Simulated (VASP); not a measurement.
# WS2 in VASP: notebook

Runs on WS2. Level: PBEsol. Tasks: single point.

Everything below comes from runs of VASP 6.6.1. Logs are shortened: lines on timing, memory, paths and dates and some standing lists are left out, and cuts for length are marked.

**1. The cell of the first run**

The cell holds a slab with vacuum, 3 atoms: a = 3.194 Å, b = 3.194 Å, c = 17.007 Å, α = 90.00°, β = 90.00°, γ = 120.00°.

**2. Single point, PBEsol**

Input file INCAR:

```
SYSTEM = WS2
PREC     = Accurate       ! precision mode
ENCUT    = 500            ! plane-wave cutoff, eV
EDIFF    = 1E-6           ! SCF threshold, eV
ISMEAR   = -1             ! smearing method
SIGMA    = 0.1            ! smearing width, eV
LREAL    = .False.        ! projectors in reciprocal space
LASPH    = .True.         ! aspherical terms in the spheres
NELM     = 120            ! most SCF steps
ALGO     = Normal         ! electronic algorithm
ISIF     = 2              ! what is computed and relaxed
LWAVE    = .False.        ! write WAVECAR
LCHARG   = .True.         ! write CHGCAR
GGA      = PS             ! functional
LELF     = .True.         ! ELF
LVHAR    = .True.       
NBANDS   = 20             ! bands
GGA_COMPAT= .False.
```

Input file KPOINTS:

```
regular mesh
0
Gamma
  10 10 2
  0 0 0
```

Input file POSCAR:

```
WS2
1.0
    3.1940965561      0.0000000000      0.0000000000
   -1.5970482781      2.7661695689      0.0000000000
    0.0000000000      0.0000000000     17.0068946330
W S
1 2
Direct
    0.3333333333      0.6666666667      0.0000000000
    0.6666666667      0.3333333333      0.9080000000
    0.6666666667      0.3333333333      0.0920000000
```

Potentials or basis: VASP PAW PBE potentials, release 64 (W_sv, S).

Command:

```console
> cat potpaw_PBE.64/W_sv/POTCAR potpaw_PBE.64/S/POTCAR > POTCAR
> mpirun -np 1 vasp_std > vasp.out
```

OUTCAR:

```text
SYSTEM = WS2
   PREC = Accurate
   ENCUT = 500
   EDIFF = 1E-6
   ISMEAR = -1
   LREAL = .False.
   LASPH = .True.
   NELM = 120
   ISIF = 2
   GGA = PS

 ion  position               nearest neighbor table
   1  0.333  0.667  0.000-   2 2.42   3 2.42   2 2.42   3 2.42   2 2.42   3 2.42
   2  0.667  0.333  0.908-   1 2.42   1 2.42   1 2.42
   3  0.667  0.333  0.092-   1 2.42   1 2.42   1 2.42

  LATTYP: Found a hexagonal cell.
 ALAT       =     3.1940965561
 C/A-ratio  =     5.3244773082

  Lattice vectors:

 A1 = (   3.1940965561,   0.0000000000,   0.0000000000)
 A2 = (  -1.5970482781,   2.7661695689,   0.0000000000)
 A3 = (   0.0000000000,   0.0000000000,  17.0068946330)

Analysis of symmetry for initial positions (statically):
=====================================================================
 Subroutine PRICEL returns:
 Original cell was already a primitive cell.

 Routine SETGRP: Setting up the symmetry group for a
 hexagonal supercell.

 Subroutine GETGRP returns: Found 12 space group operations
 (whereof 12 operations were pure point group operations)
 out of a pool of 24 trial point group operations.

The static configuration has the point symmetry D_3h.

Analysis of symmetry for dynamics (positions and initial velocities):
=====================================================================
 Subroutine PRICEL returns:
 Original cell was already a primitive cell.

 Routine SETGRP: Setting up the symmetry group for a
 hexagonal supercell.

 Subroutine GETGRP returns: Found 12 space group operations
 (whereof 12 operations were pure point group operations)
 out of a pool of 24 trial point group operations.

The dynamic configuration has the point symmetry D_3h.

 Subroutine INISYM returns: Found 12 space group operations
 (whereof 12 operations are pure point group operations),
 and found     1 'primitive' translations

----------------------------------------------------------------------------------------

                                     Primitive cell

  volume of cell :     150.2629

  direct lattice vectors                    reciprocal lattice vectors
     3.194096556  0.000000000  0.000000000     0.313077574  0.180755369  0.000000000
    -1.597048278  2.766169569  0.000000000     0.000000000  0.361510737  0.000000000
     0.000000000  0.000000000 17.006894633     0.000000000  0.000000000  0.058799682

  length of vectors
     3.194096556  3.194097257 17.006894633     0.361510816  0.361510737  0.058799682

  position of ions in fractional coordinates (direct lattice)
[... 81 lines left out ...]
   EDIFF  = 0.1E-05   stopping-criterion for ELM
   LREAL  =      F    real-space projection
   EDIFFG = 0.1E-04   stopping-criterion for IOM
   NSW    =      0    number of steps for IOM
   IBRION =     -1    ionic relax: 0-MD 1-quasi-New 2-CG
   NFREE  =      0    steps in history (QN), initial steepest desc. (CG)
   ISIF   =      2    stress and relaxation
   ISYM   =      2    0-nonsym 1-usesym 2-fastsym
   POTIM  = 0.5000    time-step for ionic-motion
   TEBEG  =    0.0;   TEEND  =   0.0 temperature during run
   PSTRESS=    0.0 pullay stress
   NELECT =      26.0000    total number of electrons
   NUPDOWN=      -1.0000    fix difference up-down
   EMIN   =  10.00;   EMAX   =-10.00  energy-range for DOS
   EFERMI =   0.00;   METHOD = LEGACY
   ISMEAR =    -1;   SIGMA  =   0.10  broadening in eV -4-tet -1-fermi 0-gaus
   EFERMI_NEDOS =   21; number of points for ismear=-14 and -15
   IALGO  =     38    algorithm
   IMIX   =      4    mixing-type and parameters
     AMIX     =   0.40;   BMIX     =  1.00
     AMIX_MAG =   1.60;   BMIX_MAG =  1.00
  volume/ion in A,a.u.               =      50.09       338.01
  Fermi-wavevector in a.u.,A,eV,Ry     =   0.912253  1.723908 11.322845  0.832206
  Thomas-Fermi vector in A             =   2.036627
   LORBIT       =      0    0 simple, 1 ext, 2 COOP (PROOUT), +10 PAW based schemes
   GGA     = PS    functional components
   LHFCALC =     F    Hartree Fock is set to
   AEXX    =    0.0000 exact exchange contribution
   IVDW    =     0    specifies the selected vdW correction
   LEPSILON=     F    determine dielectric tensor
   LRPA    =     F    only Hartree local field effects (RPA)
 non-spin polarized calculation
  energy-cutoff  :      500.00
  volume of cell :      150.26
 maximum number of plane-waves:      3840
 NGX is ok and might be reduce to    24

 number of electron      26.0000001 magnetization

 Free energy of the ion-electron system (eV)
  ---------------------------------------------------
  ext. energy  EPLUGINS =         0.00000000
  ---------------------------------------------------
  free energy    TOTEN  =       -25.22319623 eV

  energy without entropy =      -25.22317792  energy(sigma->0) =      -25.22318707

 E-fermi :  -0.3724     XC(G=0):  -4.5281

 val. band max:       -1.3186850194   @ k =   0.0000   0.0000   0.5000
 cond. band min:       0.6464994434   @ k =   0.3000   0.3000   0.0000
 fundamental gap:      1.9651844628
 Fermi energy:        -0.3723819888

 k-point     1 :       0.0000    0.0000    0.0000
  band No.  band energies     occupation
      1     -75.3009      2.00000
      2     -39.5344      2.00000
      3     -39.3911      2.00000
      4     -39.3911      2.00000
      5     -16.0120      2.00000
      6     -14.3607      2.00000
[... 541 lines left out ...]
     19       6.8046      0.00000
     20       6.8930      0.00000

 [... further k-points ...]

------------------------ aborting loop because EDIFF is reached ----------------------------------------

  FORCE on cell =-STRESS in cart. coord.  units (eV):
  Direction    XX          YY          ZZ          XY          YZ          ZX
  --------------------------------------------------------------------------------------
  -------------------------------------------------------------------------------------
  Total       -1.7875845     -1.7875855     -0.9041276      0.0000000      0.0000000      0.0000000
  in kB      -19.0601053    -19.0601165     -9.6402536      0.0000000      0.0000000      0.0000000
  external PRESSURE =     -15.9201585 kB  Pullay stress =       0.0000000 kB

 VOLUME and BASIS-vectors are now :
 -----------------------------------------------------------------------------
  energy-cutoff  :      500.00
  volume of cell :      150.26
      direct lattice vectors                 reciprocal lattice vectors
     3.194096556  0.000000000  0.000000000     0.313077574  0.180755369  0.000000000
    -1.597048278  2.766169569  0.000000000     0.000000000  0.361510737  0.000000000
     0.000000000  0.000000000 17.006894633     0.000000000  0.000000000  0.058799682

 POSITION                                       TOTAL-FORCE (eV/Angst)
 -----------------------------------------------------------------------------------
     -0.00000      1.84411      0.00000         0.000000      0.000000      0.000000
      1.59705      0.92206     15.44226        -0.000000     -0.000000      0.278869
      1.59705      0.92206      1.56463        -0.000000     -0.000000     -0.278869
 -----------------------------------------------------------------------------------
    total drift:                               -0.000000      0.000008     -0.000000

  FREE ENERGIE OF THE ION-ELECTRON SYSTEM (eV)
  ---------------------------------------------------
  free  energy   TOTEN  =       -25.2231962328 eV

  energy  without entropy=      -25.2231779160  energy(sigma->0) =      -25.22318707
```

OSZICAR:

```text
N       E                     dE             d eps       ncg     rms          rms(c)
DAV:   1     0.169013047615E+03    0.16901E+03   -0.13676E+04  1344   0.105E+03
DAV:   2    -0.138649666997E+02   -0.18288E+03   -0.17806E+03  1488   0.253E+02
DAV:   3    -0.263488385989E+02   -0.12484E+02   -0.12386E+02  1456   0.647E+01
[... 14 lines left out ...]
DAV:  18    -0.252231749201E+02   -0.36024E-04   -0.18511E-06  1092   0.558E-03    0.424E-03
DAV:  19    -0.252231896237E+02   -0.14704E-04   -0.82339E-07  1188   0.315E-03    0.271E-03
DAV:  20    -0.252231949548E+02   -0.53311E-05   -0.27552E-07  1100   0.174E-03    0.243E-03
DAV:  21    -0.252231959556E+02   -0.10008E-05   -0.48532E-08   908   0.915E-04    0.965E-04
DAV:  22    -0.252231962328E+02   -0.27717E-06   -0.11700E-08   800   0.478E-04
   1 F= -.25223196E+02 E0= -.25223187E+02  d E =-.183168E-04
```

stdout:

```text
POSCAR found type information on POSCAR W S
 POSCAR found :  2 types and       3 ions
 scaLAPACK will be used
 -----------------------------------------------------------------------------
|                                                                             |
|                                                                             |
|     You enforced a specific xc type in the INCAR file but a different       |
|     I HOPE YOU KNOW WHAT YOU ARE DOING!                                     |
|                                                                             |
 -----------------------------------------------------------------------------

 LDA part: xc-table for (Slater+PW92), standard interpolation
 POSCAR, INCAR and KPOINTS ok, starting setup
 FFT: planning ... GRIDC
 FFT: planning ... GRID_SOFT
 FFT: planning ... GRID
 WAVECAR not read
 entering main loop
```

It took 2.5 min on 1 thread of Intel Xeon (Emerald Rapids), shared host; peak memory 0.28 GiB.

What came out:

| Item | Value |
| --- | --- |
| Free energy | -25.2232 eV |
| Largest force | 0.279 eV/Å |
| Band gap on the k mesh | 1.97 eV (least direct gap 2.12 eV) |

Forces in eV/Å, atoms in the order of the input:
```
W    0.000  0.000  0.000
S    0.000  0.000  0.279
S    0.000  0.000 -0.279
```

Levels at points of the mesh, in eV from the valence-band top:
```tsv
k point	band 10	band 11	band 12	band 13	band 14	band 15	band 16	band 17
(0.00, 0.00, 0.00)	-2.05	-1.63	-1.63	0.00	2.87	2.87	3.05	3.05
(0.50, 0.00, 0.00)	-3.40	-2.08	-1.28	-0.92	2.80	3.26	4.03	4.72
(0.00, 0.00, 0.50)	-2.05	-1.63	-1.63	0.00	2.87	2.87	3.05	3.05
(0.50, 0.00, 0.50)	-3.40	-2.08	-1.28	-0.92	2.80	3.26	4.03	4.72
```

Caveat: there is no dipole correction, which matters where the two faces differ; the PAW data sets were made with another functional, which shifts forces and pressure a little; spin-orbit coupling is left out, which moves the levels of the heavy elements.

**3. Single point, PBEsol**

This run uses another cell than the first one.

Input file INCAR:

```
  PREC = Accurate
  ENCUT = 500
  EDIFF = 1E-6
  ISMEAR = -1
  SIGMA = 0.1
  LREAL = F
  LASPH = T
  NELM = 120
  ALGO = Normal
  ISIF = 2
  LWAVE = F
  LCHARG = F
  GGA = PS
  NBANDS = 20
  GGA_COMPAT = F
```

Input file KPOINTS:

```
Automatic mesh
0
Gamma
  10 10 2
```

Input file POSCAR:

```
WS2
1.0
    3.1621534502      0.0000000000      0.0000000000
   -1.5810767251      2.7385060196      0.0000000000
    0.0000000000      0.0000000000     16.8368142903
W S
1 2
Direct
    0.3333333333      0.6666666667      0.0000000000
    0.6666666667      0.3333333333      0.9080000000
    0.6666666667      0.3333333333      0.0920000000
```

Potentials or basis: VASP PAW PBE potentials, release 64 (W_sv, S).

Command:

```console
> cat potpaw_PBE.64/W_sv/POTCAR potpaw_PBE.64/S/POTCAR > POTCAR
> mpirun -np 1 vasp_std > vasp.out
```

OUTCAR:

```text
PREC = Accurate
   ENCUT = 500
   EDIFF = 1E-6
   ISMEAR = -1
   LREAL = F
   LASPH = T
   NELM = 120
   ISIF = 2
   GGA = PS

 ion  position               nearest neighbor table
   1  0.333  0.667  0.000-   2 2.39   3 2.39   2 2.39   3 2.39   2 2.39   3 2.39
   2  0.667  0.333  0.908-   1 2.39   1 2.39   1 2.39
   3  0.667  0.333  0.092-   1 2.39   1 2.39   1 2.39

  LATTYP: Found a hexagonal cell.
 ALAT       =     3.1621534502
 C/A-ratio  =     5.3244773081

  Lattice vectors:

 A1 = (   3.1621534502,   0.0000000000,   0.0000000000)
 A2 = (  -1.5810767251,   2.7385060196,   0.0000000000)
 A3 = (   0.0000000000,   0.0000000000,  16.8368142903)

Analysis of symmetry for initial positions (statically):
=====================================================================
 Subroutine PRICEL returns:
 Original cell was already a primitive cell.

 Routine SETGRP: Setting up the symmetry group for a
 hexagonal supercell.

 Subroutine GETGRP returns: Found 12 space group operations
 (whereof 12 operations were pure point group operations)
 out of a pool of 24 trial point group operations.
[... 161 lines left out ...]
  free energy    TOTEN  =       -25.24316270 eV

  energy without entropy =      -25.24315005  energy(sigma->0) =      -25.24315637

 E-fermi :  -0.2138     XC(G=0):  -4.5980

 val. band max:       -1.2019354740   @ k =   0.0000   0.0000   0.5000
 cond. band min:       0.8516266537   @ k =   0.3000   0.3000   0.0000
 fundamental gap:      2.0535621277
 Fermi energy:        -0.2137501252

 k-point     1 :       0.0000    0.0000    0.0000
  band No.  band energies     occupation
      1     -75.0938      2.00000
      2     -39.3648      2.00000
      3     -39.1930      2.00000
      4     -39.1930      2.00000
      5     -16.0729      2.00000
      6     -14.3221      2.00000
[... 541 lines left out ...]
     19       7.0641      0.00000
     20       7.0889      0.00000

 [... further k-points ...]

------------------------ aborting loop because EDIFF is reached ----------------------------------------

  FORCE on cell =-STRESS in cart. coord.  units (eV):
  Direction    XX          YY          ZZ          XY          YZ          ZX
  --------------------------------------------------------------------------------------
  -------------------------------------------------------------------------------------
  Total       -0.1975387     -0.1975388      0.7964127      0.0000000      0.0000000     -0.0000000
  in kB       -2.1707323     -2.1707335      8.7516956      0.0000000      0.0000000     -0.0000000
  external PRESSURE =       1.4700766 kB  Pullay stress =       0.0000000 kB

 VOLUME and BASIS-vectors are now :
 -----------------------------------------------------------------------------
  energy-cutoff  :      500.00
  volume of cell :      145.80
      direct lattice vectors                 reciprocal lattice vectors
     3.162153450  0.000000000  0.000000000     0.316240188  0.182581304  0.000000000
    -1.581076725  2.738506020  0.000000000     0.000000000  0.365162608  0.000000000
     0.000000000  0.000000000 16.836814290     0.000000000  0.000000000  0.059393659

 POSITION                                       TOTAL-FORCE (eV/Angst)
 -----------------------------------------------------------------------------------
     -0.00000      1.82567      0.00000        -0.000000      0.000000      0.000000
      1.58108      0.91284     15.28783         0.000000      0.000000     -0.267195
      1.58108      0.91284      1.54899         0.000000     -0.000000      0.267195
 -----------------------------------------------------------------------------------
    total drift:                                0.000000      0.000009      0.000000

  FREE ENERGIE OF THE ION-ELECTRON SYSTEM (eV)
  ---------------------------------------------------
  free  energy   TOTEN  =       -25.2431626959 eV

  energy  without entropy=      -25.2431500518  energy(sigma->0) =      -25.24315637
```

stdout:

```text
POSCAR found type information on POSCAR W S
 POSCAR found :  2 types and       3 ions
 scaLAPACK will be used
 -----------------------------------------------------------------------------
|                                                                             |
|                                                                             |
|     You enforced a specific xc type in the INCAR file but a different       |
|     I HOPE YOU KNOW WHAT YOU ARE DOING!                                     |
|                                                                             |
 -----------------------------------------------------------------------------

 LDA part: xc-table for (Slater+PW92), standard interpolation
 POSCAR, INCAR and KPOINTS ok, starting setup
 FFT: planning ... GRIDC
 FFT: planning ... GRID_SOFT
 FFT: planning ... GRID
 WAVECAR not read
 entering main loop
```

It took 2.6 min on 1 thread of Intel Xeon 8481C, shared host; peak memory 0.28 GiB.

Results:

```
Free energy            : -25.2432 eV
Largest force          : 0.267 eV/Å
Band gap on the k mesh : 2.05 eV (least direct gap 2.21 eV)
```

Forces on the atoms (eV/Å):
```
W    0.000  0.000  0.000
S    0.000  0.000 -0.267
S    0.000  0.000  0.267
```

Caveat: there is no dipole correction, which matters where the two faces differ; the PAW data sets were made with another functional, which shifts forces and pressure a little; spin-orbit coupling is left out, which moves the levels of the heavy elements.
